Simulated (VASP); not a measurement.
# B3F2 (P1) in VASP: single point with PBE

Aim: the single point of B3F2 with PBE.

All numbers are computed with VASP 6.6.1; they aren't measurements. Logs are shortened: lines on timing, memory, paths and dates and some standing lists are left out, and cuts for length are marked.

### Step 1. The cell of the first run

The typed cell holds 5 atoms: a = 2.409 Å, b = 2.381 Å, c = 10.825 Å, α = 89.15°, β = 88.53°, γ = 76.42°.

### Step 2. Single point, PBE

Contents of INCAR:

```
SYSTEM = B3F2
ALGO = Normal ; EDIFF = 1E-7
ENCUT = 520 ; GGA = PE
ISIF = 2 ; ISMEAR = 0
LASPH = .True. ; LCHARG = .True.
LELF = .True. ; LREAL = .False.
LVHAR = .True. ; LWAVE = .False.
NBANDS = 20 ; NELM = 100
PREC = Accurate ; SIGMA = 0.1
```

Contents of KPOINTS:

```
k-points
0
Gamma
  18 16 4
  0 0 0
```

Contents of POSCAR:

```
B3F2
1.0
    2.3912838659     -0.2936339126      0.0092650871
    0.8366725422      2.2285984744      0.0105574621
    0.2416494576      0.0293831691     10.8225727741
B F
3 2
Direct
    0.9885802263      0.9703655305      0.0001787567
    0.7065421810      0.7115321338      0.5432686163
    0.2991700417      0.3032902394      0.4566428505
    0.7017458321      0.7152488295      0.6660152542
    0.3039617189      0.2995632669      0.3338945226
```

Potentials or basis: VASP PAW PBE potentials, release 64 (B, F).

Command:

```sh
$ cat potpaw_PBE.64/B/POTCAR potpaw_PBE.64/F/POTCAR > POTCAR
$ mpirun -np 1 vasp_std > vasp.out
```

OUTCAR:

```text
SYSTEM = B3F2
   EDIFF = 1E-7
   ENCUT = 520
   GGA = PE
   ISIF = 2
   ISMEAR = 0
   LASPH = .True.
   LREAL = .False.
   NELM = 100
   PREC = Accurate

 ion  position               nearest neighbor table
   1  0.989  0.970  0.000-
   2  0.707  0.712  0.543-   4 1.33   3 1.78   3 1.78   3 1.82
   3  0.299  0.303  0.457-   5 1.33   2 1.78   2 1.78   2 1.82
   4  0.702  0.715  0.666-   2 1.33
   5  0.304  0.300  0.334-   3 1.33

  Warning from LATTYP: Got some problem with cell dimensions!
  Tried to take original basis but could not verify dimensions!
  LATTYP: Found a triclinic cell.
 ALAT       =     2.4092623858
 B/A-ratio  =     1.2297743188
 C/A-ratio  =     4.4932051352
 COS(alpha) =     0.0089659892
 COS(beta)  =     0.0256698866
 COS(gamma) =     0.6245366595

  Lattice vectors:

 A1 = (  -2.3912838659,   0.2936339126,  -0.0092650871)
 A2 = (  -1.5546113237,   2.5222323870,   0.0012923750)
 A3 = (  -0.2416494576,  -0.0293831691, -10.8225727741)

Analysis of symmetry for initial positions (statically):
=====================================================================
 Subroutine PRICEL returns:
 Original cell was already a primitive cell.

 Routine SETGRP: Setting up the symmetry group for a
 triclinic supercell.

 Subroutine GETGRP returns: Found  1 space group operations
 (whereof  1 operations were pure point group operations)
 out of a pool of  2 trial point group operations.

The static configuration has the point symmetry C_1 .

Analysis of symmetry for dynamics (positions and initial velocities):
=====================================================================
 Subroutine PRICEL returns:
 Original cell was already a primitive cell.

 Routine SETGRP: Setting up the symmetry group for a
 triclinic supercell.

 Subroutine GETGRP returns: Found  1 space group operations
 (whereof  1 operations were pure point group operations)
 out of a pool of  2 trial point group operations.

The dynamic configuration has the point symmetry C_1 .

 Subroutine INISYM returns: Found  1 space group operations
 (whereof  1 operations are pure point group operations),
 and found     1 'primitive' translations

----------------------------------------------------------------------------------------

                                     Primitive cell

  volume of cell :      60.3284

  direct lattice vectors                    reciprocal lattice vectors
     2.391283866 -0.293633913  0.009265087     0.399792998 -0.150052100 -0.008519301
     0.836672542  2.228598474  0.010557462     0.052680799  0.428945881 -0.002340855
     0.241649458  0.029383169 10.822572774    -0.000393649 -0.000289980  0.092409048

  length of vectors
     2.409262386  2.380500696 10.825310124     0.427109650  0.432175097  0.092410341

  position of ions in fractional coordinates (direct lattice)
     0.988580226  0.970365530  0.000178757
     0.706542181  0.711532134  0.543268616
     0.299170042  0.303290239  0.456642851
     0.701745832  0.715248829  0.666015254
     0.303961719  0.299563267  0.333894523

  ion indices of the primitive-cell ions
   primitive index   ion index
                 1           1
                 2           2
                 3           3
                 4           4
                 5           5

----------------------------------------------------------------------------------------

 KPOINTS: k-points

Automatic generation of k-mesh.
 Grid dimensions read from file:
 generate k-points for:   18   16    4

 Generating k-lattice:

  Cartesian coordinates                     Fractional coordinates (reciprocal lattice)
     0.022210722 -0.008336228 -0.000473294     0.055555556 -0.000000000  0.000000000
     0.003292550  0.026809118 -0.000146303    -0.000000000  0.062500000 -0.000000000
    -0.000098412 -0.000072495  0.023102262    -0.000000000  0.000000000  0.250000000

  Length of vectors
     0.023728314  0.027010944  0.023102585

  Shift w.r.t. Gamma in fractional coordinates (k-lattice)
     0.000000000  0.000000000  0.000000000

 Subroutine IBZKPT returns following result:
 ===========================================

 Found    580 irreducible k-points:

 Following reciprocal coordinates:
            Coordinates               Weight
  0.000000  0.000000  0.000000      1.000000
  0.055556 -0.000000 -0.000000      2.000000
  0.111111 -0.000000 -0.000000      2.000000
  0.166667  0.000000 -0.000000      2.000000
  0.222222 -0.000000 -0.000000      2.000000
  0.277778  0.000000  0.000000      2.000000
[... 16 lines left out ...]
 -0.333333  0.062500  0.000000      2.000000
 -0.277778  0.062500  0.000000      2.000000
 [... further k-points ...]
   k-points           NKPTS =    580   k-points in BZ     NKDIM =    580   number of bands    NBANDS=     20
   number of dos      NEDOS =    301   number of ions     NIONS =      5
   total plane-waves  NPLWV =  27216
   dimension x,y,z NGX =    18 NGY =   18 NGZ =   84
   dimension x,y,z NGXF=    36 NGYF=   36 NGZF=  168
   ions per type =               3   2
   NGX,Y,Z   is equivalent  to a cutoff of  12.42, 12.57, 12.90 a.u.
   NGXF,Y,Z  is equivalent  to a cutoff of  24.84, 25.14, 25.80 a.u.
 SYSTEM =  B3F2
   PREC   = accura    normal or accurate (medium, high low for compatibility)
   ISTART =      0    job   : 0-new  1-cont  2-samecut
   ICHARG =      2    charge: 1-file 2-atom 10-const
   ISPIN  =      1    spin polarized calculation?
   LNONCOLLINEAR =      F non collinear calculations
   LSORBIT =      F    spin-orbit coupling
   LASPH  =      T    aspherical Exc in radial PAW
   ENCUT  =  520.0 eV  38.22 Ry    6.18 a.u.   4.48  4.43 20.13*2*pi/ulx,y,z
   NELM   =    100;   NELMIN=  2; NELMDL= -5     # of ELM steps
   EDIFF  = 0.1E-06   stopping-criterion for ELM
   LREAL  =      F    real-space projection
   EDIFFG = 0.1E-05   stopping-criterion for IOM
   NSW    =      0    number of steps for IOM
   IBRION =     -1    ionic relax: 0-MD 1-quasi-New 2-CG
   NFREE  =      0    steps in history (QN), initial steepest desc. (CG)
   ISIF   =      2    stress and relaxation
   ISYM   =      2    0-nonsym 1-usesym 2-fastsym
   POTIM  = 0.5000    time-step for ionic-motion
   TEBEG  =    0.0;   TEEND  =   0.0 temperature during run
   PSTRESS=    0.0 pullay stress
   NELECT =      23.0000    total number of electrons
   NUPDOWN=      -1.0000    fix difference up-down
   EMIN   =  10.00;   EMAX   =-10.00  energy-range for DOS
   EFERMI =   0.00;   METHOD = LEGACY
   ISMEAR =     0;   SIGMA  =   0.10  broadening in eV -4-tet -1-fermi 0-gaus
   EFERMI_NEDOS =   21; number of points for ismear=-14 and -15
   IALGO  =     38    algorithm
   IMIX   =      4    mixing-type and parameters
     AMIX     =   0.40;   BMIX     =  1.00
     AMIX_MAG =   1.60;   BMIX_MAG =  1.00
  volume/ion in A,a.u.               =      12.07        81.42
  Fermi-wavevector in a.u.,A,eV,Ry     =   1.187072  2.243240 19.172500  1.409139
  Thomas-Fermi vector in A             =   2.323231
   LORBIT       =      0    0 simple, 1 ext, 2 COOP (PROOUT), +10 PAW based schemes
   GGA     = PE    functional components
   LHFCALC =     F    Hartree Fock is set to
   AEXX    =    0.0000 exact exchange contribution
   IVDW    =     0    specifies the selected vdW correction
   LEPSILON=     F    determine dielectric tensor
   LRPA    =     F    only Hartree local field effects (RPA)
 non-spin polarized calculation
 Gauss-broadening in eV      SIGMA  =   0.10
  energy-cutoff  :      520.00
  volume of cell :       60.33
 maximum number of plane-waves:      1656
 NGX is ok and might be reduce to    18

 number of electron      23.0000005 magnetization

 Free energy of the ion-electron system (eV)
  ---------------------------------------------------
  ext. energy  EPLUGINS =         0.00000000
  ---------------------------------------------------
  free energy    TOTEN  =       -25.48726458 eV

  energy without entropy =      -25.48270421  energy(sigma->0) =      -25.48498439

 E-fermi :   1.0346     XC(G=0):  -8.8456

 val. band max:        1.0290719679   @ k =   0.1667   0.1875   0.5000
 cond. band min:       1.0522597818   @ k =   0.0000   0.3750  -0.0000
 fundamental gap:      0.0231878138
 Fermi energy:         1.0346180637

 k-point     1 :       0.0000    0.0000    0.0000
  band No.  band energies     occupation
      1     -25.2186      2.00000
      2     -25.1665      2.00000
      3     -12.3358      2.00000
      4      -8.0564      2.00000
      5      -7.5402      2.00000
      6      -6.3231      2.00000
[... 12 lines left out ...]
     19      12.1773      0.00000
     20      12.4296      0.00000

 k-point     2 :       0.0556   -0.0000   -0.0000
  band No.  band energies     occupation
      1     -25.1972      2.00000
      2     -25.1461      2.00000
      3     -12.2833      2.00000
      4      -8.0298      2.00000
      5      -7.4727      2.00000
      6      -6.3214      2.00000
[... 12 lines left out ...]
     19      12.1223      0.00000
     20      12.6958      0.00000

 k-point     3 :       0.1111   -0.0000   -0.0000
  band No.  band energies     occupation
      1     -25.1349      2.00000
      2     -25.0867      2.00000
      3     -12.1268      2.00000
      4      -7.9522      2.00000
      5      -7.2710      2.00000
      6      -6.3197      2.00000
[... 12 lines left out ...]
     19      11.9524      0.00000
     20      13.0826      0.00000

 k-point     4 :       0.1667    0.0000   -0.0000
  band No.  band energies     occupation
      1     -25.0375      2.00000
      2     -24.9940      2.00000
      3     -11.8694      2.00000
      4      -7.8301      2.00000
      5      -6.9415      2.00000
      6      -6.3259      2.00000
[... 429 lines left out ...]
 k-point    23 :      -0.3333    0.0625    0.0000
  band No.  band energies     occupation
      1     -24.6048      2.00000
      2     -24.5844      2.00000
      3     -10.3637      2.00000
      4      -7.2811      2.00000
      5      -6.9363      2.00000
      6      -6.6462      2.00000
[... 12 lines left out ...]
     19      11.6618      0.00000
     20      12.9514      0.00000

 k-point    24 :      -0.2778    0.0625    0.0000
  band No.  band energies     occupation
      1     -24.7320      2.00000
      2     -24.7041      2.00000
      3     -10.8911      2.00000
      4      -7.4349      2.00000
      5      -6.5676      2.00000
      6      -6.1649      2.00000
[... 12 lines left out ...]
     19      11.7702      0.00000
     20      13.4103      0.00000

 [... further k-points ...]

------------------------ aborting loop because EDIFF is reached ----------------------------------------

  FORCE on cell =-STRESS in cart. coord.  units (eV):
  Direction    XX          YY          ZZ          XY          YZ          ZX
  --------------------------------------------------------------------------------------
  -------------------------------------------------------------------------------------
  Total       -0.0726752     -0.0724938      0.6367915      0.0256653      0.0075351      0.0060926
  in kB       -1.9300796     -1.9252622     16.9116611      0.6816084      0.2001130      0.1618047
  external PRESSURE =       4.3521065 kB  Pullay stress =       0.0000000 kB

 VOLUME and BASIS-vectors are now :
 -----------------------------------------------------------------------------
  energy-cutoff  :      520.00
  volume of cell :       60.33
      direct lattice vectors                 reciprocal lattice vectors
     2.391283866 -0.293633913  0.009265087     0.399792998 -0.150052100 -0.008519301
     0.836672542  2.228598474  0.010557462     0.052680799  0.428945881 -0.002340855
     0.241649458  0.029383169 10.822572774    -0.000393649 -0.000289980  0.092409048

 POSITION                                       TOTAL-FORCE (eV/Angst)
 -----------------------------------------------------------------------------------
      3.17590      1.87228      0.02134         0.000019     -0.000109     -0.000075
      2.41614      1.39422      5.89362        -0.014199     -0.003301     -0.302255
      1.07950      0.60148      4.94802         0.014278      0.003125      0.301921
      2.43744      1.40752      7.22205         0.005462      0.003028      0.287440
      1.05818      0.58816      3.61958        -0.005560     -0.002744     -0.287032
 -----------------------------------------------------------------------------------
    total drift:                               -0.000148      0.000460      0.000163

  FREE ENERGIE OF THE ION-ELECTRON SYSTEM (eV)
  ---------------------------------------------------
  free  energy   TOTEN  =       -25.4872645782 eV

  energy  without entropy=      -25.4827042060  energy(sigma->0) =      -25.48498439
```

It took 4 min on 1 thread of Intel Xeon 6975P-C (Granite Rapids), shared host; peak memory 0.59 GiB.

Results:

| Quantity | Value |
| --- | --- |
| Free energy | -25.4873 eV |
| Pressure | 0.4 GPa |
| Largest force | 0.303 eV/Å |
| Band gap on the k mesh | zero (an odd number of electrons rules out a gap without spin polarisation) |

Forces on the atoms (eV/Å):
```
B    0.000  0.000  0.000
B   -0.014 -0.003 -0.302
B    0.014  0.003  0.302
F    0.005  0.003  0.287
F   -0.006 -0.003 -0.287
```

Levels at points of the mesh, in eV from the Fermi level:
```tsv
k point	band 7	band 8	band 9	band 10	band 11	band 12	band 13	band 14	band 15	band 16
(0.00, 0.00, 0.00)	-4.55	-4.29	-3.99	-3.89	-1.14	3.16	3.16	5.93	6.65	7.72
(0.50, 0.00, 0.00)	-5.52	-4.99	-4.08	-3.94	-3.44	-2.75	2.47	5.15	7.52	7.78
(0.00, 0.50, 0.00)	-5.49	-4.97	-4.17	-4.02	-3.22	-2.74	2.61	4.84	7.58	7.90
(0.50, 0.50, 0.00)	-6.89	-6.00	-3.95	-3.30	-1.68	-1.31	0.55	2.38	3.79	4.65
(0.00, 0.00, 0.50)	-4.55	-4.29	-3.99	-3.89	-1.11	3.03	3.16	5.95	7.28	7.72
(0.50, 0.00, 0.50)	-5.52	-4.99	-4.08	-3.94	-3.44	-2.75	2.47	5.15	7.46	7.83
(0.00, 0.50, 0.50)	-5.49	-4.97	-4.17	-4.02	-3.22	-2.74	2.61	4.84	7.52	7.94
(0.50, 0.50, 0.50)	-6.89	-6.00	-3.95	-3.30	-1.68	-1.31	0.55	2.38	3.79	4.65
```

Caveat: an odd number of electrons without spin polarisation forces a metal; a magnetic or distorted state may lie lower.

The gap in the log of VASP goes by the Fermi energy; the results here count the filled bands.